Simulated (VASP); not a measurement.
# WSe2 in VASP: relaxation of cell and atoms with PBE+D3(BJ)

Aim: the relaxation of cell and atoms of WSe2 with PBE+D3(BJ).

Program: VASP 6.6.1. These are calculated values, not measurements. Logs are shortened: lines on timing, memory, paths and dates and some standing lists are left out, and cuts for length are marked.

**1. The cell of the first run**

The cell holds a slab with vacuum, 3 atoms: a = 3.318 Å, b = 3.318 Å, c = 16.658 Å, α = 90.00°, β = 90.00°, γ = 120.00°.

**2. Relaxation of cell and atoms, PBE+D3(BJ)**

Input file INCAR:

```
ALGO     = Normal         # electronic algorithm
EDIFF    = 1E-6           # SCF threshold, eV
EDIFFG   = -0.005         # ionic threshold
ENCUT    = 600            # plane-wave cutoff, eV
GGA      = PE             # functional
IBRION   = 2              # ionic algorithm
ISIF     = 3              # what is computed and relaxed
ISMEAR   = -1             # smearing method
IVDW     = 12             # dispersion correction
LASPH    = T              # aspherical terms in the spheres
LCHARG   = F              # write CHGCAR
LREAL    = F              # projectors in reciprocal space
LWAVE    = F              # write WAVECAR
NELM     = 100            # most SCF steps
NSW      = 80             # ionic steps
PREC     = Accurate       # precision mode
SIGMA    = 0.02           # smearing width, eV
```

Input file KPOINTS:

```
k-points
0
Gamma
  12 12 2
```

Input file POSCAR:

```
WSe2
1.0
    3.3179375931      0.0000000000      0.0000000000
   -1.6589687966      2.8734182438      0.0000000000
    0.0000000000      0.0000000000     16.6581424200
W Se
1 2
Direct
    0.0000000000      0.0000000000      0.0000000000
    0.3333333300      0.6666666700      0.0997865200
    0.3333333300      0.6666666700      0.9002134800
```

Potentials or basis: VASP PAW PBE potentials, release 64 (W_sv, Se).

The run is started by

```bash
$ cat potpaw_PBE.64/W_sv/POTCAR potpaw_PBE.64/Se/POTCAR > POTCAR
$ mpirun -np 1 vasp_std > vasp.out
```

OUTCAR:

```text
EDIFF = 1E-6
   EDIFFG = -0.005
   ENCUT = 600
   GGA = PE
   IBRION = 2
   ISIF = 3
   ISMEAR = -1
   IVDW = 12
   LASPH = T
   LREAL = F
   NELM = 100
   NSW = 80
   PREC = Accurate
 IVDW          = 12

 ion  position               nearest neighbor table
   1  0.000  0.000  0.000-   2 2.54   3 2.54   2 2.54   3 2.54   2 2.54   3 2.54
   2  0.333  0.667  0.100-   1 2.54   1 2.54   1 2.54
   3  0.333  0.667  0.900-   1 2.54   1 2.54   1 2.54

  LATTYP: Found a hexagonal cell.
 ALAT       =     3.3179375931
 C/A-ratio  =     5.0206316281

  Lattice vectors:

 A1 = (   3.3179375931,   0.0000000000,   0.0000000000)
 A2 = (  -1.6589687966,   2.8734182438,   0.0000000000)
 A3 = (   0.0000000000,   0.0000000000,  16.6581424200)

Analysis of symmetry for initial positions (statically):
=====================================================================
 Subroutine PRICEL returns:
 Original cell was already a primitive cell.

 Routine SETGRP: Setting up the symmetry group for a
 hexagonal supercell.

 Subroutine GETGRP returns: Found 12 space group operations
 (whereof 12 operations were pure point group operations)
 out of a pool of 24 trial point group operations.

The static configuration has the point symmetry D_3h.

Analysis of symmetry for dynamics (positions and initial velocities):
=====================================================================
 Subroutine PRICEL returns:
 Original cell was already a primitive cell.

 Routine SETGRP: Setting up the symmetry group for a
 hexagonal supercell.

 Subroutine GETGRP returns: Found 12 space group operations
 (whereof 12 operations were pure point group operations)
 out of a pool of 24 trial point group operations.

The dynamic configuration has the point symmetry D_3h.

 Subroutine INISYM returns: Found 12 space group operations
 (whereof 12 operations are pure point group operations),
 and found     1 'primitive' translations

----------------------------------------------------------------------------------------

                                     Primitive cell

  volume of cell :     158.8158

  direct lattice vectors                    reciprocal lattice vectors
     3.317937593  0.000000000  0.000000000     0.301392046  0.174008779  0.000000000
    -1.658968797  2.873418244  0.000000000     0.000000000  0.348017558  0.000000000
     0.000000000  0.000000000 16.658142420     0.000000000  0.000000000  0.060030703

  length of vectors
     3.317937593  3.317937593 16.658142420     0.348017558  0.348017558  0.060030703

  position of ions in fractional coordinates (direct lattice)
     0.000000000  0.000000000  0.000000000
     0.333333330  0.666666670  0.099786520
     0.333333330  0.666666670  0.900213480

  ion indices of the primitive-cell ions
   primitive index   ion index
                 1           1
                 2           2
                 3           3

----------------------------------------------------------------------------------------

 KPOINTS: k-points

Automatic generation of k-mesh.
 Grid dimensions read from file:
 generate k-points for:   12   12    2

 Generating k-lattice:

  Cartesian coordinates                     Fractional coordinates (reciprocal lattice)
     0.025116004  0.014500732  0.000000000     0.083333333  0.000000000  0.000000000
     0.000000000  0.029001463  0.000000000     0.000000000  0.083333333  0.000000000
     0.000000000  0.000000000  0.030015351     0.000000000  0.000000000  0.500000000

  Length of vectors
     0.029001463  0.029001463  0.030015351

  Shift w.r.t. Gamma in fractional coordinates (k-lattice)
     0.000000000  0.000000000  0.000000000

 Subroutine IBZKPT returns following result:
 ===========================================

 Found     38 irreducible k-points:

 Following reciprocal coordinates:
            Coordinates               Weight
  0.000000  0.000000  0.000000      1.000000
  0.083333  0.000000  0.000000      6.000000
  0.166667  0.000000  0.000000      6.000000
  0.250000  0.000000  0.000000      6.000000
  0.333333  0.000000  0.000000      6.000000
  0.416667  0.000000  0.000000      6.000000
[... 16 lines left out ...]
  0.250000  0.000000  0.500000      6.000000
  0.333333  0.000000  0.500000      6.000000
 [... further k-points ...]
   k-points           NKPTS =     38   k-points in BZ     NKDIM =     38   number of bands    NBANDS=     17
   number of dos      NEDOS =    301   number of ions     NIONS =      3
   total plane-waves  NPLWV = 109760
   dimension x,y,z NGX =    28 NGY =   28 NGZ =  140
   dimension x,y,z NGXF=    56 NGYF=   56 NGZF=  280
   ions per type =               1   2
   NGX,Y,Z   is equivalent  to a cutoff of  14.03, 14.03, 13.97 a.u.
   NGXF,Y,Z  is equivalent  to a cutoff of  28.06, 28.06, 27.94 a.u.
 SYSTEM =  unknown system
   PREC   = accura    normal or accurate (medium, high low for compatibility)
   ISTART =      0    job   : 0-new  1-cont  2-samecut
   ICHARG =      2    charge: 1-file 2-atom 10-const
   ISPIN  =      1    spin polarized calculation?
   LNONCOLLINEAR =      F non collinear calculations
   LSORBIT =      F    spin-orbit coupling
   LASPH  =      T    aspherical Exc in radial PAW
   ENCUT  =  600.0 eV  44.10 Ry    6.64 a.u.   6.63  6.63 33.27*2*pi/ulx,y,z
   NELM   =    100;   NELMIN=  2; NELMDL= -5     # of ELM steps
   EDIFF  = 0.1E-05   stopping-criterion for ELM
   LREAL  =      F    real-space projection
   EDIFFG = -.5E-02   stopping-criterion for IOM
   NSW    =     80    number of steps for IOM
   IBRION =      2    ionic relax: 0-MD 1-quasi-New 2-CG
   NFREE  =      1    steps in history (QN), initial steepest desc. (CG)
   ISIF   =      3    stress and relaxation
   ISYM   =      2    0-nonsym 1-usesym 2-fastsym
   POTIM  = 0.5000    time-step for ionic-motion
   TEBEG  =    0.0;   TEEND  =   0.0 temperature during run
   PSTRESS=    0.0 pullay stress
   NELECT =      26.0000    total number of electrons
   NUPDOWN=      -1.0000    fix difference up-down
   EMIN   =  10.00;   EMAX   =-10.00  energy-range for DOS
   EFERMI =   0.00;   METHOD = LEGACY
   ISMEAR =    -1;   SIGMA  =   0.02  broadening in eV -4-tet -1-fermi 0-gaus
   EFERMI_NEDOS =   21; number of points for ismear=-14 and -15
   IALGO  =     38    algorithm
   IMIX   =      4    mixing-type and parameters
     AMIX     =   0.40;   BMIX     =  1.00
     AMIX_MAG =   1.60;   BMIX_MAG =  1.00
  volume/ion in A,a.u.               =      52.94       357.25
  Fermi-wavevector in a.u.,A,eV,Ry     =   0.895574  1.692389 10.912587  0.802053
  Thomas-Fermi vector in A             =   2.017923
   LORBIT       =      0    0 simple, 1 ext, 2 COOP (PROOUT), +10 PAW based schemes
   GGA     = PE    functional components
   LHFCALC =     F    Hartree Fock is set to
   AEXX    =    0.0000 exact exchange contribution
   IVDW    =    12    specifies the selected vdW correction
   LEPSILON=     F    determine dielectric tensor
   LRPA    =     F    only Hartree local field effects (RPA)
 conjugate gradient relaxation of ions
 non-spin polarized calculation
  energy-cutoff  :      600.00
  volume of cell :      158.82
 maximum number of plane-waves:      5382
 NGX is ok and might be reduce to    28

--------------------------------------- Ionic step        1  -------------------------------------------

 number of electron      25.9999999 magnetization

 Free energy of the ion-electron system (eV)
  ---------------------------------------------------
  ext. energy  EPLUGINS =         0.00000000
  ---------------------------------------------------
  free energy    TOTEN  =       -21.61709386 eV

  energy without entropy =      -21.61709386  energy(sigma->0) =      -21.61709386

------------------------ aborting loop because EDIFF is reached ----------------------------------------

 Edisp (eV)   -0.99979

 E8    (eV) :    -0.4736

  FORCE on cell =-STRESS in cart. coord.  units (eV):
  Direction    XX          YY          ZZ          XY          YZ          ZX
  --------------------------------------------------------------------------------------
  -------------------------------------------------------------------------------------
  Total      -0.51298    -0.51298     0.73894     0.00000     0.00000     0.00000
  in kB      -5.17512    -5.17512     7.45464     0.00000     0.00000     0.00000
  external pressure =       -0.97 kB  Pullay stress =        0.00 kB
[... 145 lines left out ...]
  energy  without entropy=      -22.6246862204  energy(sigma->0) =      -22.62468622

--------------------------------------- Ionic step        5  -------------------------------------------

 number of electron      26.0000001 magnetization

 Free energy of the ion-electron system (eV)
  ---------------------------------------------------
  ext. energy  EPLUGINS =         0.00000000
  ---------------------------------------------------
  free energy    TOTEN  =       -21.61341626 eV

  energy without entropy =      -21.61341626  energy(sigma->0) =      -21.61341626

 E-fermi :  -0.2312     XC(G=0):  -4.8174

 val. band max:       -0.7986920411   @ k =   0.3333   0.3333   0.0000
 cond. band min:       0.8492957397   @ k =   0.1667   0.1667   0.0000
 fundamental gap:      1.6479877808
 Fermi energy:        -0.2312031156

 k-point     1 :       0.0000    0.0000    0.0000
  band No.  band energies     occupation
      1     -74.8437      2.00000
      2     -39.0866      2.00000
      3     -38.9543      2.00000
      4     -38.9543      2.00000
      5     -15.5961      2.00000
      6     -14.3607      2.00000
[... 9 lines left out ...]
     16       2.3396      0.00000
     17       2.3396      0.00000
[... 443 lines left out ...]
      1     -74.8360      2.00000
      2     -39.1286      2.00000
      3     -39.0530      2.00000
      4     -38.9956      2.00000
      5     -14.2153      2.00000
      6     -13.6678      2.00000
[... 9 lines left out ...]
     16       2.4284      0.00000
     17       3.4264      0.00000

 [... further k-points ...]

------------------------ aborting loop because EDIFF is reached ----------------------------------------

 Edisp (eV)   -1.01365

 E8    (eV) :    -0.4801

  FORCE on cell =-STRESS in cart. coord.  units (eV):
  Direction    XX          YY          ZZ          XY          YZ          ZX
  --------------------------------------------------------------------------------------
  -------------------------------------------------------------------------------------
  Total      -0.00065    -0.00065    -0.00980     0.00000     0.00000    -0.00000
  in kB      -0.00663    -0.00663    -0.09982     0.00000     0.00000    -0.00000
  external pressure =       -0.04 kB  Pullay stress =        0.00 kB
[... 18 lines left out ...]
  FREE ENERGIE OF THE ION-ELECTRON SYSTEM (eV)
  ---------------------------------------------------
  free  energy   TOTEN  =       -22.6270681919 eV

  energy  without entropy=      -22.6270681919  energy(sigma->0) =      -22.62706819

 reached required accuracy - stopping structural energy minimisation
```

Wall time 5.2 min (1 thread of Intel Xeon 6975P-C (Granite Rapids), shared host); peak memory 0.43 GiB.

What came out:

* Free energy: -22.6271 eV
* Relaxed cell: a = 3.287 Å, b = 3.287 Å, c = 16.812 Å, α = 90.00°, β = 90.00°, γ = 120.00°
* Space group after relaxing (to 0.1 Å): P-6m2 (No. 187)
* Energy gained by relaxing: 3.4 meV/atom
* Ionic steps: 5
* Largest force after relaxing: 0.005 eV/Å
* Band gap on the k mesh: 1.65 eV (least direct gap 1.67 eV)
* Dispersion energy per atom: -0.338 eV

Forces on the atoms (eV/Å):
```
W    0.000  0.000  0.000
Se   0.000  0.000  0.005
Se   0.000  0.000 -0.005
```

Step by step:
```csv
step,energy change (eV),largest force (eV/Å),pressure (GPa),volume (Å³)
1,0.0000,0.2291,-0.10,158.82
2,-0.0090,0.1323,-0.33,158.06
3,-0.0093,0.0747,-0.29,158.19
4,-0.0078,0.1398,0.51,155.91
5,-0.0102,0.0048,0.00,157.33
```

Final structure:
```
CELL_PARAMETERS angstrom
3.28728 0.00000 0.00000
-1.64364 2.84687 0.00000
0.00000 0.00000 16.81177
ATOMIC_POSITIONS crystal
W 0.00000 0.00000 0.00000
Se 0.33333 0.66667 0.10031
Se 0.33333 0.66667 0.89969
```

Caveat: there is no dipole correction, which matters where the two faces differ; the relaxation moved the vacuum too, so the length across it says nothing of the material; spin-orbit coupling is left out, which moves the levels of the heavy elements.
